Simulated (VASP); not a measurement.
# Ir2Pd (P4_2/mnm) in VASP: single point with PBEsol

Aim: the single point of Ir2Pd with PBEsol.

Everything below comes from runs of VASP 6.6.1. Logs are shortened: lines on timing, memory, paths and dates and some standing lists are left out, and cuts for length are marked.

### Step 1. The cell of the first run

Symmetry: P4_2/mnm, No. 136, tetragonal system. The conventional cell has a = 5.082 Å, b = 5.082 Å, c = 3.594 Å, α = 90.00°, β = 90.00°, γ = 90.00°. Within 3.0 Å of Ir (site symmetry m2m) lie 3 Pd at 2.24 to 2.25 Å and 1 Ir at 2.69 Å. Pd (site symmetry mmm) has 6 Ir at 2.24 to 2.25 Å within 3.0 Å.

### Step 2. Single point, PBEsol

Input file INCAR:

```
PREC = Accurate
ENCUT = 500
EDIFF = 1E-6
ISMEAR = 1
SIGMA = 0.1719
LREAL = False
LASPH = True
NELM = 120
ALGO = Normal
ISIF = 2
LWAVE = False
LCHARG = False
GGA = PS
NBANDS = 37
GGA_COMPAT = False
```

Input file KPOINTS:

```
regular mesh
0
Gamma
  7 7 9
```

Input file POSCAR:

```
Ir2Pd
1.0
    5.0817740000      0.0000000000      0.0000000000
    0.0000000000      5.0817740000      0.0000000000
    0.0000000000      0.0000000000      3.5940140000
Ir Pd
4 2
Direct
    0.3130000000      0.3130000000      0.0000000000
    0.1870000000      0.8130000000      0.5000000000
    0.6870000000      0.6870000000      0.0000000000
    0.8130000000      0.1870000000      0.5000000000
    0.0000000000      0.0000000000      0.0000000000
    0.5000000000      0.5000000000      0.5000000000
```

Potentials or basis: VASP PAW PBE potentials, release 64 (Ir, Pd).

Launch:

```
$ cat potpaw_PBE.64/Ir/POTCAR potpaw_PBE.64/Pd/POTCAR > POTCAR
$ mpirun -np 1 vasp_std > vasp.out
```

OUTCAR:

```text
PREC = Accurate
   ENCUT = 500
   EDIFF = 1E-6
   ISMEAR = 1
   LREAL = False
   LASPH = True
   NELM = 120
   ISIF = 2
   GGA = PS

 ion  position               nearest neighbor table
   1  0.313  0.313  0.000-   6 2.24   6 2.24   5 2.25   3 2.69   4 3.18   2 3.18   4 3.18   2 3.18
                             2 3.18   2 3.18   4 3.18   4 3.18
   2  0.187  0.813  0.500-   5 2.24   5 2.24   6 2.25   4 2.69   1 3.18   1 3.18   3 3.18   3 3.18
                             1 3.18   1 3.18   3 3.18   3 3.18
   3  0.687  0.687  0.000-   6 2.24   6 2.24   5 2.25   1 2.69   4 3.18   2 3.18   4 3.18   2 3.18
                             4 3.18   4 3.18   2 3.18   2 3.18
   4  0.813  0.187  0.500-   5 2.24   5 2.24   6 2.25   2 2.69   3 3.18   1 3.18   3 3.18   1 3.18
                             3 3.18   3 3.18   1 3.18   1 3.18
   5  0.000  0.000  0.000-   2 2.24   4 2.24   2 2.24   4 2.24   3 2.25   1 2.25
   6  0.500  0.500  0.500-   1 2.24   3 2.24   1 2.24   3 2.24   2 2.25   4 2.25

  LATTYP: Found a simple tetragonal cell.
 ALAT       =     5.0817740000
 C/A-ratio  =     0.7072360951

  Lattice vectors:

 A1 = (   5.0817740000,   0.0000000000,   0.0000000000)
 A2 = (   0.0000000000,   5.0817740000,   0.0000000000)
 A3 = (   0.0000000000,   0.0000000000,   3.5940140000)

Analysis of symmetry for initial positions (statically):
=====================================================================
 Subroutine PRICEL returns:
 Original cell was already a primitive cell.

 Routine SETGRP: Setting up the symmetry group for a
 simple tetragonal supercell.

 Subroutine GETGRP returns: Found 16 space group operations
 (whereof  8 operations were pure point group operations)
 out of a pool of 16 trial point group operations.

The static configuration has the point symmetry D_2h.
 The point group associated with its full space group is D_4h.

Analysis of symmetry for dynamics (positions and initial velocities):
=====================================================================
 Subroutine PRICEL returns:
 Original cell was already a primitive cell.

 Routine SETGRP: Setting up the symmetry group for a
 simple tetragonal supercell.

 Subroutine GETGRP returns: Found 16 space group operations
 (whereof  8 operations were pure point group operations)
 out of a pool of 16 trial point group operations.

The dynamic configuration has the point symmetry D_2h.
 The point group associated with its full space group is D_4h.

 Subroutine INISYM returns: Found 16 space group operations
 (whereof  8 operations are pure point group operations),
 and found     1 'primitive' translations

----------------------------------------------------------------------------------------

                                     Primitive cell

  volume of cell :      92.8134

  direct lattice vectors                    reciprocal lattice vectors
     5.081774000  0.000000000  0.000000000     0.196781675  0.000000000  0.000000000
     0.000000000  5.081774000  0.000000000     0.000000000  0.196781675  0.000000000
     0.000000000  0.000000000  3.594014000     0.000000000  0.000000000  0.278240430

  length of vectors
     5.081774000  5.081774000  3.594014000     0.196781675  0.196781675  0.278240430

  position of ions in fractional coordinates (direct lattice)
     0.313000000  0.313000000  0.000000000
     0.187000000  0.813000000  0.500000000
     0.687000000  0.687000000  0.000000000
     0.813000000  0.187000000  0.500000000
     0.000000000  0.000000000  0.000000000
     0.500000000  0.500000000  0.500000000

  ion indices of the primitive-cell ions
   primitive index   ion index
                 1           1
                 2           2
                 3           3
                 4           4
                 5           5
                 6           6

----------------------------------------------------------------------------------------

 KPOINTS: regular mesh

Automatic generation of k-mesh.
 Grid dimensions read from file:
 generate k-points for:    7    7    9

 Generating k-lattice:

  Cartesian coordinates                     Fractional coordinates (reciprocal lattice)
     0.028111668  0.000000000  0.000000000     0.142857143  0.000000000  0.000000000
     0.000000000  0.028111668  0.000000000     0.000000000  0.142857143  0.000000000
     0.000000000  0.000000000  0.030915603     0.000000000  0.000000000  0.111111111

  Length of vectors
     0.028111668  0.028111668  0.030915603

  Shift w.r.t. Gamma in fractional coordinates (k-lattice)
     0.000000000  0.000000000  0.000000000

 Subroutine IBZKPT returns following result:
 ===========================================

 Found     50 irreducible k-points:

 Following reciprocal coordinates:
            Coordinates               Weight
  0.000000  0.000000  0.000000      1.000000
  0.142857  0.000000  0.000000      4.000000
  0.285714  0.000000  0.000000      4.000000
  0.428571  0.000000  0.000000      4.000000
  0.142857  0.142857  0.000000      4.000000
  0.285714  0.142857  0.000000      8.000000
[... 16 lines left out ...]
  0.285714  0.000000  0.222222      8.000000
  0.428571  0.000000  0.222222      8.000000
 [... further k-points ...]
   k-points           NKPTS =     50   k-points in BZ     NKDIM =     50   number of bands    NBANDS=     37
   number of dos      NEDOS =    301   number of ions     NIONS =      6
   total plane-waves  NPLWV =  44800
   dimension x,y,z NGX =    40 NGY =   40 NGZ =   28
   dimension x,y,z NGXF=    80 NGYF=   80 NGZF=   56
   ions per type =               4   2
   NGX,Y,Z   is equivalent  to a cutoff of  13.09, 13.09, 12.95 a.u.
   NGXF,Y,Z  is equivalent  to a cutoff of  26.17, 26.17, 25.90 a.u.
 SYSTEM =  unknown system
   PREC   = accura    normal or accurate (medium, high low for compatibility)
   ISTART =      0    job   : 0-new  1-cont  2-samecut
   ICHARG =      2    charge: 1-file 2-atom 10-const
   ISPIN  =      1    spin polarized calculation?
   LNONCOLLINEAR =      F non collinear calculations
   LSORBIT =      F    spin-orbit coupling
   LASPH  =      T    aspherical Exc in radial PAW
   ENCUT  =  500.0 eV  36.75 Ry    6.06 a.u.   9.27  9.27  6.55*2*pi/ulx,y,z
   NELM   =    120;   NELMIN=  2; NELMDL= -5     # of ELM steps
   EDIFF  = 0.1E-05   stopping-criterion for ELM
   LREAL  =      F    real-space projection
   EDIFFG = 0.1E-04   stopping-criterion for IOM
   NSW    =      0    number of steps for IOM
   IBRION =     -1    ionic relax: 0-MD 1-quasi-New 2-CG
   NFREE  =      0    steps in history (QN), initial steepest desc. (CG)
   ISIF   =      2    stress and relaxation
   ISYM   =      2    0-nonsym 1-usesym 2-fastsym
   POTIM  = 0.5000    time-step for ionic-motion
   TEBEG  =    0.0;   TEEND  =   0.0 temperature during run
   PSTRESS=    0.0 pullay stress
   NELECT =      56.0000    total number of electrons
   NUPDOWN=      -1.0000    fix difference up-down
   EMIN   =  10.00;   EMAX   =-10.00  energy-range for DOS
   EFERMI =   0.00;   METHOD = LEGACY
   ISMEAR =     1;   SIGMA  =   0.17  broadening in eV -4-tet -1-fermi 0-gaus
   EFERMI_NEDOS =   21; number of points for ismear=-14 and -15
   IALGO  =     38    algorithm
   IMIX   =      4    mixing-type and parameters
     AMIX     =   0.40;   BMIX     =  1.00
     AMIX_MAG =   1.60;   BMIX_MAG =  1.00
  volume/ion in A,a.u.               =      15.47       104.39
  Fermi-wavevector in a.u.,A,eV,Ry     =   1.383356  2.614164 26.037121  1.913674
  Thomas-Fermi vector in A             =   2.507962
   LORBIT       =      0    0 simple, 1 ext, 2 COOP (PROOUT), +10 PAW based schemes
   GGA     = PS    functional components
   LHFCALC =     F    Hartree Fock is set to
   AEXX    =    0.0000 exact exchange contribution
   IVDW    =     0    specifies the selected vdW correction
   LEPSILON=     F    determine dielectric tensor
   LRPA    =     F    only Hartree local field effects (RPA)
 non-spin polarized calculation
 Methfessel and Paxton  Order N= 1 SIGMA  =   0.17
  energy-cutoff  :      500.00
  volume of cell :       92.81
 maximum number of plane-waves:      2381
 NGX is ok and might be reduce to    40

 number of electron      55.9999998 magnetization

 Free energy of the ion-electron system (eV)
  ---------------------------------------------------
  ext. energy  EPLUGINS =         0.00000000
  ---------------------------------------------------
  free energy    TOTEN  =       -33.86100956 eV

  energy without entropy =      -33.85992630  energy(sigma->0) =      -33.86064847

 E-fermi :   9.0488     XC(G=0): -13.1369

 val. band max:        9.0460423501   @ k =   0.4286   0.2857   0.4444
 cond. band min:       9.0498743144   @ k =   0.4286   0.0000   0.0000
 fundamental gap:      0.0038319643
 Fermi energy:         9.0487743160

 k-point     1 :       0.0000    0.0000    0.0000
  band No.  band energies     occupation
      1      -0.5348      2.00000
      2       0.1074      2.00000
      3       1.4294      2.00000
      4       1.4294      2.00000
      5       1.5096      2.00000
      6       2.0262      2.00000
[... 29 lines left out ...]
     36      13.4863      0.00000
     37      15.1277      0.00000

 k-point     2 :       0.1429    0.0000    0.0000
  band No.  band energies     occupation
      1      -0.3844      2.00000
      2       0.2034      2.00000
      3       1.4755      2.00000
      4       1.4944      2.00000
      5       1.5603      2.00000
      6       2.0213      2.00000
[... 29 lines left out ...]
     36      14.1508      0.00000
     37      14.9719      0.00000

 k-point     3 :       0.2857    0.0000    0.0000
  band No.  band energies     occupation
      1       0.0392      2.00000
      2       0.4640      2.00000
      3       1.6136      2.00000
      4       1.6831      2.00000
      5       1.6894      2.00000
      6       1.9984      2.00000
[... 29 lines left out ...]
     36      14.9463      0.00000
     37      15.4946      0.00000
[... 761 lines left out ...]
 k-point    23 :       0.2857    0.0000    0.2222
  band No.  band energies     occupation
      1       0.5759      2.00000
      2       0.6477      2.00000
      3       1.3877      2.00000
      4       1.5132      2.00000
      5       1.9255      2.00000
      6       2.1580      2.00000
[... 29 lines left out ...]
     36      15.0908      0.00000
     37      15.6030      0.00000

 k-point    24 :       0.4286    0.0000    0.2222
  band No.  band energies     occupation
      1       0.9007      2.00000
      2       0.9200      2.00000
      3       1.5235      2.00000
      4       1.6320      2.00000
      5       1.8831      2.00000
      6       1.9310      2.00000
[... 29 lines left out ...]
     36      14.9296      0.00000
     37      14.9737      0.00000

 [... further k-points ...]

------------------------ aborting loop because EDIFF is reached ----------------------------------------

  FORCE on cell =-STRESS in cart. coord.  units (eV):
  Direction    XX          YY          ZZ          XY          YZ          ZX
  --------------------------------------------------------------------------------------
  -------------------------------------------------------------------------------------
  Total       34.0671264     34.0671264     58.2445024      0.0000000      0.0000000      0.0000000
  in kB      588.0789384    588.0789384   1005.4374641      0.0000000      0.0000000      0.0000000
  external PRESSURE =     727.1984470 kB  Pullay stress =       0.0000000 kB

 VOLUME and BASIS-vectors are now :
 -----------------------------------------------------------------------------
  energy-cutoff  :      500.00
  volume of cell :       92.81
      direct lattice vectors                 reciprocal lattice vectors
     5.081774000  0.000000000  0.000000000     0.196781675  0.000000000  0.000000000
     0.000000000  5.081774000  0.000000000     0.000000000  0.196781675  0.000000000
     0.000000000  0.000000000  3.594014000     0.000000000  0.000000000  0.278240430

 POSITION                                       TOTAL-FORCE (eV/Angst)
 -----------------------------------------------------------------------------------
      1.59060      1.59060      0.00000        -1.543653     -1.543653      0.000000
      0.95029      4.13148      1.79701         1.543653     -1.543653      0.000000
      3.49118      3.49118      0.00000         1.543653      1.543653      0.000000
      4.13148      0.95029      1.79701        -1.543653      1.543653      0.000000
      0.00000      0.00000      0.00000         0.000000     -0.000000      0.000000
      2.54089      2.54089      1.79701         0.000000     -0.000000      0.000000
 -----------------------------------------------------------------------------------
    total drift:                                0.000000     -0.000000     -0.000000

  FREE ENERGIE OF THE ION-ELECTRON SYSTEM (eV)
  ---------------------------------------------------
  free  energy   TOTEN  =       -33.8610095630 eV

  energy  without entropy=      -33.8599262975  energy(sigma->0) =      -33.86064847
```

It took 3.6 min on 1 thread of Intel Xeon (Emerald Rapids), shared host; peak memory 0.29 GiB.

Results:

```
Free energy            : -33.8610 eV
Pressure               : 72.7 GPa
Largest force          : 2.183 eV/Å
Band gap on the k mesh : zero (bands 28 and 29 overlap by 0.52 eV)
```

Forces on the atoms (eV/Å):
```
Ir  -1.544 -1.544  0.000
Ir   1.544 -1.544  0.000
Ir   1.544  1.544  0.000
Ir  -1.544  1.544  0.000
Pd   0.000  0.000  0.000
Pd   0.000  0.000  0.000
```

Caveat: the stress differs along the axes, from 59 to 101 GPa; the PAW data sets were made with another functional, which shifts forces and pressure a little; spin-orbit coupling is left out, which moves the levels of the heavy elements.
